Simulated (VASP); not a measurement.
# Hf2C5 (F222) in VASP: single point with PBE

Aim: the single point of Hf2C5 with PBE.

Program: VASP 6.6.1. These are calculated values, not measurements. Logs are shortened: lines on timing, memory, paths and dates and some standing lists are left out, and cuts for length are marked.

### Step 1. The cell of the first run

Symmetry: F222, No. 22, orthorhombic system. The conventional cell has a = 6.562 Å, b = 7.098 Å, c = 7.244 Å, α = 90.00°, β = 90.00°, γ = 90.00°. Within 2.9 Å of Hf (site symmetry 2) lie 8 C at 2.13 to 2.88 Å. C (site symmetry 1) has 1 C at 1.29 Å within 1.7 Å. C (site symmetry 222) has 4 C at 2.30 Å and 4 Hf at 2.43 Å within 3.0 Å.

The cell was generated, and may not be a known phase.

### Step 2. Single point, PBE

INCAR reads:

```
PREC = Accurate ; ENCUT = 600
EDIFF = 1E-6 ; ISMEAR = 0
SIGMA = 0.2 ; LREAL = False
LASPH = True ; NELM = 120
ALGO = Normal ; ISIF = 2
LWAVE = False ; LCHARG = False
GGA = PE ; NBANDS = 29
GGA_COMPAT = False
```

KPOINTS reads:

```
regular mesh
0
Gamma
  4 4 4
```

POSCAR reads:

```
Hf2C5
1.0
    0.0000000000      3.5488597534      3.6220480220
    3.2811971134      0.0000000000      3.6220480220
    3.2811971134      3.5488597534      0.0000000000
Hf C
2 5
Direct
    0.0343854213      0.0343854213      0.4656145787
    0.4656145787      0.4656145787      0.0343854213
    0.6741766057      0.9339591395      0.1732026060
    0.1732026060      0.2186616487      0.6741766057
    0.2186616487      0.1732026060      0.9339591395
    0.9339591395      0.6741766057      0.2186616487
    0.5000000000      0.5000000000      0.5000000000
```

Potentials or basis: VASP PAW PBE potentials, release 64 (Hf_pv, C).

Run with:

```
$ cat potpaw_PBE.64/Hf_pv/POTCAR potpaw_PBE.64/C/POTCAR > POTCAR
$ mpirun -np 1 vasp_std > vasp.out
```

OUTCAR:

```text
PREC = Accurate
   ENCUT = 600
   EDIFF = 1E-6
   ISMEAR = 0
   LREAL = False
   LASPH = True
   NELM = 120
   ISIF = 2
   GGA = PE

 ion  position               nearest neighbor table
   1  0.034  0.034  0.466-   4 2.13   5 2.13   7 2.43   7 2.43   3 2.65   6 2.65   3 2.88   6 2.88
                             2 3.12   2 3.32   2 3.32   2 3.58   2 3.58
   2  0.466  0.466  0.034-   3 2.13   6 2.13   7 2.43   7 2.43   4 2.65   5 2.65   5 2.88   4 2.88
                             1 3.12   1 3.32   1 3.32   1 3.58   1 3.58
   3  0.674  0.934  0.173-   6 1.29   2 2.13   1 2.65   1 2.88
   4  0.173  0.219  0.674-   5 1.29   1 2.13   2 2.65   2 2.88
   5  0.219  0.173  0.934-   4 1.29   1 2.13   2 2.65   2 2.88
   6  0.934  0.674  0.219-   3 1.29   2 2.13   1 2.65   1 2.88
   7  0.500  0.500  0.500-   1 2.43   1 2.43   2 2.43   2 2.43

  LATTYP: Found a face centered orthorhombic cell.
 ALAT       =     6.5623942268
 B/A-ratio  =     1.0815746908
 C/A-ratio  =     1.1038800465

  Lattice vectors:

 A1 = (   0.0000000000,   3.5488597534,   3.6220480220)
 A2 = (   3.2811971134,   0.0000000000,   3.6220480220)
 A3 = (   3.2811971134,   3.5488597534,   0.0000000000)

Analysis of symmetry for initial positions (statically):
=====================================================================
 Subroutine PRICEL returns:
 Original cell was already a primitive cell.

 Routine SETGRP: Setting up the symmetry group for a
 face centered orthorhombic supercell.

 Subroutine GETGRP returns: Found  4 space group operations
 (whereof  4 operations were pure point group operations)
 out of a pool of  8 trial point group operations.

The static configuration has the point symmetry D_2 .

Analysis of symmetry for dynamics (positions and initial velocities):
=====================================================================
 Subroutine PRICEL returns:
 Original cell was already a primitive cell.

 Routine SETGRP: Setting up the symmetry group for a
 face centered orthorhombic supercell.

 Subroutine GETGRP returns: Found  4 space group operations
 (whereof  4 operations were pure point group operations)
 out of a pool of  8 trial point group operations.

The dynamic configuration has the point symmetry D_2 .

 Subroutine INISYM returns: Found  4 space group operations
 (whereof  4 operations are pure point group operations),
 and found     1 'primitive' translations

----------------------------------------------------------------------------------------

                                     Primitive cell

  volume of cell :      84.3539

  direct lattice vectors                    reciprocal lattice vectors
     0.000000000  3.548859753  3.622048022    -0.152383408  0.140890324  0.138043449
     3.281197113  0.000000000  3.622048022     0.152383408 -0.140890324  0.138043449
     3.281197113  3.548859753  0.000000000     0.152383408  0.140890324 -0.138043449

  length of vectors
     5.070861606  4.887278012  4.833286671     0.249252443  0.249252443  0.249252443

  position of ions in fractional coordinates (direct lattice)
     0.034385421  0.034385421  0.465614579
     0.465614579  0.465614579  0.034385421
     0.674176606  0.933959139  0.173202606
     0.173202606  0.218661649  0.674176606
     0.218661649  0.173202606  0.933959139
     0.933959139  0.674176606  0.218661649
     0.500000000  0.500000000  0.500000000

  ion indices of the primitive-cell ions
   primitive index   ion index
                 1           1
                 2           2
                 3           3
                 4           4
                 5           5
                 6           6
                 7           7

----------------------------------------------------------------------------------------

 KPOINTS: regular mesh

Automatic generation of k-mesh.
 Grid dimensions read from file:
 generate k-points for:    4    4    4

 Generating k-lattice:

  Cartesian coordinates                     Fractional coordinates (reciprocal lattice)
    -0.038095852  0.035222581  0.034510862     0.250000000 -0.000000000  0.000000000
     0.038095852 -0.035222581  0.034510862    -0.000000000  0.250000000  0.000000000
     0.038095852  0.035222581 -0.034510862     0.000000000  0.000000000  0.250000000

  Length of vectors
     0.062313111  0.062313111  0.062313111

  Shift w.r.t. Gamma in fractional coordinates (k-lattice)
     0.000000000  0.000000000  0.000000000

 Subroutine IBZKPT returns following result:
 ===========================================

 Found     18 irreducible k-points:

 Following reciprocal coordinates:
            Coordinates               Weight
  0.000000  0.000000  0.000000      1.000000
  0.250000  0.000000 -0.000000      8.000000
  0.500000  0.000000 -0.000000      4.000000
  0.250000  0.250000  0.000000      2.000000
  0.500000  0.250000 -0.000000      8.000000
 -0.250000  0.250000  0.000000      4.000000
[... 10 lines left out ...]
 -0.250000  0.250000  0.500000      2.000000
  0.000000  0.500000  0.500000      1.000000
   k-points           NKPTS =     18   k-points in BZ     NKDIM =     18   number of bands    NBANDS=     29
   number of dos      NEDOS =    301   number of ions     NIONS =      7
   total plane-waves  NPLWV =  67200
   dimension x,y,z NGX =    42 NGY =   40 NGZ =   40
   dimension x,y,z NGXF=    84 NGYF=   80 NGZF=   80
   ions per type =               2   5
   NGX,Y,Z   is equivalent  to a cutoff of  13.77, 13.61, 13.76 a.u.
   NGXF,Y,Z  is equivalent  to a cutoff of  27.54, 27.21, 27.52 a.u.
 SYSTEM =  unknown system
   PREC   = accura    normal or accurate (medium, high low for compatibility)
   ISTART =      0    job   : 0-new  1-cont  2-samecut
   ICHARG =      2    charge: 1-file 2-atom 10-const
   ISPIN  =      1    spin polarized calculation?
   LNONCOLLINEAR =      F non collinear calculations
   LSORBIT =      F    spin-orbit coupling
   LASPH  =      T    aspherical Exc in radial PAW
   ENCUT  =  600.0 eV  44.10 Ry    6.64 a.u.  10.13  9.76  9.65*2*pi/ulx,y,z
   NELM   =    120;   NELMIN=  2; NELMDL= -5     # of ELM steps
   EDIFF  = 0.1E-05   stopping-criterion for ELM
   LREAL  =      F    real-space projection
   EDIFFG = 0.1E-04   stopping-criterion for IOM
   NSW    =      0    number of steps for IOM
   IBRION =     -1    ionic relax: 0-MD 1-quasi-New 2-CG
   NFREE  =      0    steps in history (QN), initial steepest desc. (CG)
   ISIF   =      2    stress and relaxation
   ISYM   =      2    0-nonsym 1-usesym 2-fastsym
   POTIM  = 0.5000    time-step for ionic-motion
   TEBEG  =    0.0;   TEEND  =   0.0 temperature during run
   PSTRESS=    0.0 pullay stress
   NELECT =      40.0000    total number of electrons
   NUPDOWN=      -1.0000    fix difference up-down
   EMIN   =  10.00;   EMAX   =-10.00  energy-range for DOS
   EFERMI =   0.00;   METHOD = LEGACY
   ISMEAR =     0;   SIGMA  =   0.20  broadening in eV -4-tet -1-fermi 0-gaus
   EFERMI_NEDOS =   21; number of points for ismear=-14 and -15
   IALGO  =     38    algorithm
   IMIX   =      4    mixing-type and parameters
     AMIX     =   0.40;   BMIX     =  1.00
     AMIX_MAG =   1.60;   BMIX_MAG =  1.00
  volume/ion in A,a.u.               =      12.05        81.32
  Fermi-wavevector in a.u.,A,eV,Ry     =   1.276614  2.412451 22.174015  1.629744
  Thomas-Fermi vector in A             =   2.409260
   LORBIT       =      0    0 simple, 1 ext, 2 COOP (PROOUT), +10 PAW based schemes
   GGA     = PE    functional components
   LHFCALC =     F    Hartree Fock is set to
   AEXX    =    0.0000 exact exchange contribution
   IVDW    =     0    specifies the selected vdW correction
   LEPSILON=     F    determine dielectric tensor
   LRPA    =     F    only Hartree local field effects (RPA)
 non-spin polarized calculation
 Gauss-broadening in eV      SIGMA  =   0.20
  energy-cutoff  :      600.00
  volume of cell :       84.35
 maximum number of plane-waves:      2845
 NGX is ok and might be reduce to    42

 number of electron      40.0000000 magnetization

 Free energy of the ion-electron system (eV)
  ---------------------------------------------------
  ext. energy  EPLUGINS =         0.00000000
  ---------------------------------------------------
  free energy    TOTEN  =       -60.59115505 eV

  energy without entropy =      -60.55786710  energy(sigma->0) =      -60.57451107

 E-fermi :   5.4006     XC(G=0): -11.3118

 val. band max:        5.3491735778   @ k =   0.5000   0.0000  -0.0000
 cond. band min:       5.4143250224   @ k =   0.5000   0.2500  -0.0000
 fundamental gap:      0.0651514447
 Fermi energy:         5.4005641998

 k-point     1 :       0.0000    0.0000    0.0000
  band No.  band energies     occupation
      1     -25.7862      2.00000
      2     -25.5754      2.00000
      3     -25.5481      2.00000
      4     -25.5033      2.00000
      5     -25.4415      2.00000
      6     -25.3423      2.00000
[... 21 lines left out ...]
     28       9.9157      0.00000
     29      10.2123      0.00000

 k-point     2 :       0.2500    0.0000   -0.0000
  band No.  band energies     occupation
      1     -25.7926      2.00000
      2     -25.5628      2.00000
      3     -25.5322      2.00000
      4     -25.5005      2.00000
      5     -25.4477      2.00000
      6     -25.3765      2.00000
[... 21 lines left out ...]
     28      10.0326      0.00000
     29      10.4786      0.00000

 k-point     3 :       0.5000    0.0000   -0.0000
  band No.  band energies     occupation
      1     -25.7988      2.00000
      2     -25.5559      2.00000
      3     -25.5010      2.00000
      4     -25.4874      2.00000
      5     -25.4473      2.00000
      6     -25.4373      2.00000
[... 446 lines left out ...]
      5     -25.3962      2.00000
      6     -25.3053      2.00000
[... 21 lines left out ...]
     28       9.3709      0.00000
     29      10.1735      0.00000

 k-point    18 :       0.0000    0.5000    0.5000
  band No.  band energies     occupation
      1     -25.8174      2.00000
      2     -25.6467      2.00000
      3     -25.5451      2.00000
      4     -25.5236      2.00000
      5     -25.4147      2.00000
      6     -25.2899      2.00000
[... 21 lines left out ...]
     28       9.6470      0.00000
     29      10.0109      0.00000

------------------------ aborting loop because EDIFF is reached ----------------------------------------

  FORCE on cell =-STRESS in cart. coord.  units (eV):
  Direction    XX          YY          ZZ          XY          YZ          ZX
  --------------------------------------------------------------------------------------
  -------------------------------------------------------------------------------------
  Total       -0.6954133     -0.6193319     -0.3540946      0.0000000      0.0000000      0.0000000
  in kB      -13.2083385    -11.7632863     -6.7254985      0.0000000      0.0000000      0.0000000
  external PRESSURE =     -10.5657078 kB  Pullay stress =       0.0000000 kB

 VOLUME and BASIS-vectors are now :
 -----------------------------------------------------------------------------
  energy-cutoff  :      600.00
  volume of cell :       84.35
      direct lattice vectors                 reciprocal lattice vectors
     0.000000000  3.548859753  3.622048022    -0.152383408  0.140890324  0.138043449
     3.281197113  0.000000000  3.622048022     0.152383408 -0.140890324  0.138043449
     3.281197113  3.548859753  0.000000000     0.152383408  0.140890324 -0.138043449

 POSITION                                       TOTAL-FORCE (eV/Angst)
 -----------------------------------------------------------------------------------
      1.64060      1.77443      0.24909        -0.000000      0.000000      0.043911
      1.64060      1.77443      3.37296        -0.000000      0.000000     -0.043911
      3.63282      3.00723      5.82474         0.040565     -0.026061      0.017646
      2.92958      3.00723      1.41935        -0.040565     -0.026061     -0.017646
      3.63282      4.09049      1.41935         0.040565      0.026061     -0.017646
      2.92958      4.09049      5.82474        -0.040565      0.026061      0.017646
      3.28120      3.54886      3.62205         0.000000      0.000000     -0.000000
 -----------------------------------------------------------------------------------
    total drift:                               -0.000004      0.000001      0.000000

  FREE ENERGIE OF THE ION-ELECTRON SYSTEM (eV)
  ---------------------------------------------------
  free  energy   TOTEN  =       -60.5911550489 eV

  energy  without entropy=      -60.5578670956  energy(sigma->0) =      -60.57451107
```

Wall time 86 s (1 thread of Intel Xeon 8481C, shared host); peak memory 0.25 GiB.

Results:

- Free energy: -60.5912 eV
- Pressure: -1.1 GPa
- Largest force: 0.051 eV/Å
- Band gap on the k mesh: zero (bands 20 and 21 overlap by 0.76 eV)

Forces on the atoms (eV/Å):
```
Hf   0.000  0.000  0.044
Hf   0.000  0.000 -0.044
C    0.041 -0.026  0.018
C   -0.041 -0.026 -0.018
C    0.041  0.026 -0.018
C   -0.041  0.026  0.018
C    0.000  0.000  0.000
```

Stress tensor (GPa, compression positive):
```
-1.32  0.00  0.00
 0.00 -1.18  0.00
 0.00  0.00 -0.67
```

Levels at points of the mesh, in eV from the Fermi level:
```
           k point  band 16  band 17  band 18  band 19  band 20  band 21  band 22  band 23  band 24  band 25
(0.00, 0.00, 0.00)    -3.20    -2.34    -2.23    -1.93    -1.59     1.50     1.74     2.08     3.33     3.82
(0.50, 0.00, 0.00)    -3.53    -2.57    -2.17    -2.01    -0.05     0.33     1.63     1.80     2.12     2.61
(0.50, 0.50, 0.00)    -3.72    -1.19    -1.15    -0.92    -0.73    -0.56     0.27     0.75     1.01     3.20
(0.50, 0.00, 0.50)    -4.00    -3.70    -3.33    -2.63    -1.48     2.37     2.53     2.95     3.08     3.15
(0.00, 0.50, 0.50)    -4.25    -3.55    -2.71    -2.36    -0.80     1.14     2.27     2.32     3.00     3.20
```

Caveat: the k points lie up to 0.39 Å⁻¹ apart, too coarse for converged energies and pressures of a metal; spin-orbit coupling is left out, which moves the levels of the heavy elements.

The gap in the log of VASP goes by the Fermi energy; the results here count the filled bands.